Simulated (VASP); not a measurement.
# In2Se3 in VASP: single point with PBE+D3(BJ)

Aim: the single point of In2Se3 with PBE+D3(BJ).

All numbers are computed with VASP 6.6.1; they aren't measurements. Logs are shortened: lines on timing, memory, paths and dates and some standing lists are left out, and cuts for length are marked.

## 1. The cell of the first run

The cell holds a slab with vacuum, 5 atoms: a = 4.056 Å, b = 4.056 Å, c = 26.600 Å, α = 90.00°, β = 90.00°, γ = 120.00°.

## 2. Single point, PBE+D3(BJ)

File INCAR:

```
PREC     = Accurate       # precision mode
ENCUT    = 400            # plane-wave cutoff, eV
EDIFF    = 1E-6           # SCF threshold, eV
ISMEAR   = 0              # smearing method
SIGMA    = 0.04           # smearing width, eV
LREAL    = False          # projectors in reciprocal space
LASPH    = True           # aspherical terms in the spheres
NELM     = 120            # most SCF steps
ALGO     = Normal         # electronic algorithm
ISIF     = 2              # what is computed and relaxed
LWAVE    = False          # write WAVECAR
LCHARG   = False          # write CHGCAR
LDIPOL   = True         
IDIPOL   = 3            
DIPOL    = 0.5 0.5 0.590
GGA      = PE             # functional
IVDW     = 12             # dispersion correction
NBANDS   = 30             # bands
GGA_COMPAT= False        
NELMDL   = -8
```

File KPOINTS:

```
Automatic mesh
0
Gamma
  12 12 1
```

File POSCAR:

```
In2Se3
1.0
    4.0563946428      0.0000000000      0.0000000000
   -2.0281973214      3.5129408084      0.0000000000
    0.0000000000      0.0000000000     26.6000000000
Se In
3 2
Direct
    0.3333333333      0.6666666667      0.4600166593
    0.6666666667      0.3333333333      0.6025600425
    0.3333333333      0.6666666667      0.7153243583
    0.6666666667      0.3333333333      0.5075138940
    0.0000000000      0.0000000000      0.6653747445
```

Potentials or basis: VASP PAW PBE potentials, release 64 (Se, In_d).

On the command line:

```bash
cat potpaw_PBE.64/Se/POTCAR potpaw_PBE.64/In_d/POTCAR > POTCAR
mpirun -np 1 vasp_std > vasp.out
```

OUTCAR:

```text
PREC = Accurate
   ENCUT = 400
   EDIFF = 1E-6
   ISMEAR = 0
   LREAL = False
   LASPH = True
   NELM = 120
   ISIF = 2
   GGA = PE
   IVDW = 12
   NELMDL = -8
 IVDW          = 12

 ion  position               nearest neighbor table
   1  0.333  0.667  0.460-   4 2.66   4 2.66   4 2.66
   2  0.667  0.333  0.603-   4 2.53   5 2.88   5 2.88   5 2.88
   3  0.333  0.667  0.715-   5 2.69   5 2.69   5 2.69
   4  0.667  0.333  0.508-   2 2.53   1 2.66   1 2.66   1 2.66
   5  0.000  0.000  0.665-   3 2.69   3 2.69   3 2.69   2 2.88   2 2.88   2 2.88

  LATTYP: Found a hexagonal cell.
 ALAT       =     4.0563946428
 C/A-ratio  =     6.5575473647

  Lattice vectors:

 A1 = (   4.0563946428,   0.0000000000,   0.0000000000)
 A2 = (  -2.0281973214,   3.5129408084,   0.0000000000)
 A3 = (   0.0000000000,   0.0000000000,  26.6000000000)

Analysis of symmetry for initial positions (statically):
=====================================================================
 Subroutine PRICEL returns:
 Original cell was already a primitive cell.

 Routine SETGRP: Setting up the symmetry group for a
 hexagonal supercell.

 Subroutine GETGRP returns: Found  6 space group operations
 (whereof  6 operations were pure point group operations)
 out of a pool of 24 trial point group operations.

The static configuration has the point symmetry C_3v.

Analysis of symmetry for dynamics (positions and initial velocities):
=====================================================================
 Subroutine PRICEL returns:
 Original cell was already a primitive cell.

 Routine SETGRP: Setting up the symmetry group for a
 hexagonal supercell.

 Subroutine GETGRP returns: Found  6 space group operations
 (whereof  6 operations were pure point group operations)
 out of a pool of 24 trial point group operations.

The dynamic configuration has the point symmetry C_3v.

 Subroutine INISYM returns: Found  6 space group operations
 (whereof  6 operations are pure point group operations),
 and found     1 'primitive' translations

----------------------------------------------------------------------------------------

                                     Primitive cell

  volume of cell :     379.0467

  direct lattice vectors                    reciprocal lattice vectors
     4.056394643  0.000000000  0.000000000     0.246524337  0.142330892  0.000000000
    -2.028197321  3.512940808  0.000000000     0.000000000  0.284661785  0.000000000
     0.000000000  0.000000000 26.600000000     0.000000000  0.000000000  0.037593985

  length of vectors
[... 92 lines left out ...]
   PSTRESS=    0.0 pullay stress
   NELECT =      44.0000    total number of electrons
   NUPDOWN=      -1.0000    fix difference up-down
   EMIN   =  10.00;   EMAX   =-10.00  energy-range for DOS
   EFERMI =   0.00;   METHOD = LEGACY
   ISMEAR =     0;   SIGMA  =   0.04  broadening in eV -4-tet -1-fermi 0-gaus
   EFERMI_NEDOS =   21; number of points for ismear=-14 and -15
   IALGO  =     38    algorithm
   IMIX   =      4    mixing-type and parameters
     AMIX     =   0.40;   BMIX     =  1.00
     AMIX_MAG =   1.60;   BMIX_MAG =  1.00
  volume/ion in A,a.u.               =      75.81       511.59
  Fermi-wavevector in a.u.,A,eV,Ry     =   0.798598  1.509131  8.677233  0.637759
  Thomas-Fermi vector in A             =   1.905540
   LORBIT       =      0    0 simple, 1 ext, 2 COOP (PROOUT), +10 PAW based schemes
   GGA     = PE    functional components
   LHFCALC =     F    Hartree Fock is set to
   AEXX    =    0.0000 exact exchange contribution
   IVDW    =    12    specifies the selected vdW correction
   LEPSILON=     F    determine dielectric tensor
   LRPA    =     F    only Hartree local field effects (RPA)
 non-spin polarized calculation
 Gauss-broadening in eV      SIGMA  =   0.04
  energy-cutoff  :      400.00
  volume of cell :      379.05
 maximum number of plane-waves:      6987
 NGX is ok and might be reduce to    28
   NGX = 13   NGY = 13   NGZ = 87

 number of electron      44.0000011 magnetization

 dipolmoment           0.000000      0.000000      0.094402 electrons x Angstroem

 Free energy of the ion-electron system (eV)
  ---------------------------------------------------
  ext. energy  EPLUGINS =         0.00000000
  ---------------------------------------------------
  free energy    TOTEN  =       -18.15692376 eV

  energy without entropy =      -18.15692376  energy(sigma->0) =      -18.15692376

 E-fermi :  -2.1440     XC(G=0):  -3.7170

 val. band max:       -2.3366597866   @ k =   0.1667   0.0000   0.0000
 cond. band min:      -1.5029248378   @ k =   0.0000   0.0000   0.0000
 fundamental gap:      0.8337349488
 Fermi energy:        -2.1439914303

 k-point     1 :       0.0000    0.0000    0.0000
  band No.  band energies     occupation
      1     -17.0808      2.00000
      2     -16.9417      2.00000
      3     -16.9417      2.00000
      4     -16.8311      2.00000
      5     -16.8311      2.00000
      6     -16.1131      2.00000
[... 616 lines left out ...]
     29       4.9858      0.00000
     30       5.0740      0.00000

------------------------ aborting loop because EDIFF is reached ----------------------------------------

 vacuum level on the upper side and lower side of the slab       (xc-potential included)         0.422        -0.740

 Edisp (eV)   -1.25743

 E8    (eV) :    -0.5876

  FORCE on cell =-STRESS in cart. coord.  units (eV):
  Direction    XX          YY          ZZ          XY          YZ          ZX
  --------------------------------------------------------------------------------------
  -------------------------------------------------------------------------------------
  Total      -0.27966    -0.27966    -0.07707    -0.00000     0.00000     0.00000
  in kB      -1.18210    -1.18210    -0.32577    -0.00000     0.00000     0.00000
  external pressure =       -0.90 kB  Pullay stress =        0.00 kB

 VOLUME and BASIS-vectors are now :
 -----------------------------------------------------------------------------
  energy-cutoff  :      400.00
  volume of cell :      379.05
      direct lattice vectors                 reciprocal lattice vectors
     4.056394643  0.000000000  0.000000000     0.246524337  0.142330892  0.000000000
    -2.028197321  3.512940808  0.000000000     0.000000000  0.284661785  0.000000000
     0.000000000  0.000000000 26.600000000     0.000000000  0.000000000  0.037593985

 POSITION                                       TOTAL-FORCE (eV/Angst)
 -----------------------------------------------------------------------------------
     -0.00000      2.34196     12.23644         0.000000     -0.000000      0.024344
      2.02820      1.17098     16.02810         0.000000     -0.000000     -0.014883
     -0.00000      2.34196     19.02763        -0.000000      0.000000      0.008513
      2.02820      1.17098     13.49987         0.000000     -0.000000     -0.019249
      0.00000      0.00000     17.69897        -0.000000     -0.000000      0.001274
 -----------------------------------------------------------------------------------
    total drift:                               -0.000000     -0.000000     -0.000587

  FREE ENERGIE OF THE ION-ELECTRON SYSTEM (eV)
  ---------------------------------------------------
  free  energy   TOTEN  =       -19.4143587354 eV

  energy  without entropy=      -19.4143587354  energy(sigma->0) =      -19.41435874

 vacuum level on the upper side and lower side of the slab         3.846         2.654
```

OSZICAR:

```text
N       E                     dE             d eps       ncg     rms          rms(c)
DAV:   1     0.332474119675E+03    0.33247E+03   -0.15904E+04  1244   0.997E+02
DAV:   2     0.196125067086E+02   -0.31286E+03   -0.30647E+03  1432   0.272E+02
DAV:   3    -0.175156999221E+02   -0.37128E+02   -0.36705E+02  1456   0.119E+02
DAV:   4    -0.189172244448E+02   -0.14015E+01   -0.13999E+01  1418   0.283E+01
[... 17 lines left out ...]
DAV:  22    -0.181569146136E+02   -0.17878E-04   -0.76282E-07  1028   0.233E-03    0.655E-04
DAV:  23    -0.181569192829E+02   -0.46692E-05   -0.64947E-08  1032   0.140E-03    0.283E-04
DAV:  24    -0.181569221681E+02   -0.28852E-05   -0.47869E-08   936   0.106E-03    0.304E-04
DAV:  25    -0.181569234480E+02   -0.12799E-05   -0.43987E-08   968   0.913E-04    0.207E-04
DAV:  26    -0.181569237589E+02   -0.31090E-06   -0.11622E-08   894   0.634E-04
   1 F= -.19414359E+02 E0= -.19414359E+02  d E =-.790624E-13
```

stdout:

```text
POSCAR found type information on POSCAR SeIn
 POSCAR found :  2 types and       5 ions
 scaLAPACK will be used
 LDA part: xc-table for (Slater+PW92), standard interpolation
 POSCAR, INCAR and KPOINTS ok, starting setup
 FFT: planning ... GRIDC
 FFT: planning ... GRID_SOFT
 FFT: planning ... GRID
 WAVECAR not read
 entering main loop
```

It took 7.9 min on 1 thread of Intel Xeon 8481C, shared host; peak memory 0.44 GiB.

Results:

| Property | Result |
| --- | --- |
| Free energy | -19.4144 eV |
| Largest force | 0.024 eV/Å |
| Band gap on the k mesh | 0.83 eV (least direct gap 0.92 eV) |
| Dispersion energy per atom | -0.251 eV |

Forces in eV/Å, atoms in the order of the input:
```
Se   0.000  0.000  0.024
Se   0.000  0.000 -0.015
Se   0.000  0.000  0.009
In   0.000  0.000 -0.019
In   0.000  0.000  0.001
```

Caveat: spin-orbit coupling is left out, which moves the levels of the heavy elements.
